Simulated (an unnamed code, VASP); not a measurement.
## One calculation of SnH2, two programs

```xyz
6
Lattice="-2.4882 2.4882 3.4458 2.4882 -2.4882 3.4458 2.4882 2.4882 -3.4458" Properties=species:S:1:pos:R:3 pbc="T T T"
Sn    0.0000    2.4882    1.7229
Sn    0.0000    0.0000    0.0000
H     0.0000    0.0000    3.0650
H     2.4882    0.0000    1.3420
H     2.4882    0.0000    2.1038
H     0.0000    0.0000    3.8267
```

Alike in both runs: functional PBE; k mesh 10 × 10 × 10; occupations gaussian, width 0.01 eV; no spin polarisation.

The unnamed code relaxed the structure, and its values are those at the end. VASP's run is a single point on that final structure, the one shown.

|  | VASP | unnamed code |
| --- | --- | --- |
| version | VASP 6.6.1 | unnamed code |
| potentials or method | VASP PAW PBE potentials, release 64 (Sn_d, H) | scalar-relativistic, plane waves, PAW |
| plane-wave cutoff (eV) | 520 | 420 |
| valence electrons in the cell | 32 | 32 |

```tsv
	VASP	unnamed code	unnamed code less VASP
gap on the k mesh at the Fermi level (eV)	0.04	0.04	0.000
least direct gap on the mesh (eV)	0.04	0.04	0.000
pressure (GPa)	-0.1	0.0	+0.15
```

How long it took:

- unnamed code: 45 s of wall time on 1 thread of an Arm Neoverse V1, started by `dft run input.yaml --threads 1 --pin off --max-ram 2560MiB --backend cpu --events-out ev --progress --plain --runs-dir out`.

Each time is that of a single run on a shared host, so it is rough. The unnamed code's time covers its whole relaxation, of 4 steps. The unnamed code was a development build.
